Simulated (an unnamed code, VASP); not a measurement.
**InAs: VASP beside the unnamed code**

```
CELL_PARAMETERS angstrom
0.00000 2.84143 2.84143
2.84143 0.00000 2.84143
2.84143 2.84143 0.00000
ATOMIC_POSITIONS crystal
In 0.00000 0.00000 0.00000
As 0.50000 0.50000 0.50000
```

Alike in both runs: task single point; functional PBE; k mesh 6 × 6 × 6; no spin polarisation.

|  | VASP | unnamed code |
| --- | --- | --- |
| version | VASP 6.6.1 | unnamed code |
| potentials or method | VASP PAW PBE potentials, release 64 (In_d, As) | plane waves |
| plane-wave cutoff (eV) | 500 | 420 |
| occupations | methfessel-paxton of order 1, width 0.5 eV | cold, width 0.5 eV |
| valence electrons in the cell | 18 | 28 |

The unnamed code gave:

- pressure (GPa): 2.5

Task: Which values does VASP return?

Result: Pressure (GPa): 2.6.

VASP's potentials hold 18 valence electrons a cell and the unnamed code's 28, so a difference there can come from the potentials and not from the codes.

How long it took:

- unnamed code: 0.84 s of wall time on 4 threads of an Arm Neoverse N1, started by `dft run input.yaml --threads 4 --pin off --max-ram 3686MiB --backend cpu --events-out ev --progress --plain --runs-dir out`.

Each run was timed once on a shared host, so it is rough. A time includes anything else that the run computed. The unnamed code was a development build.
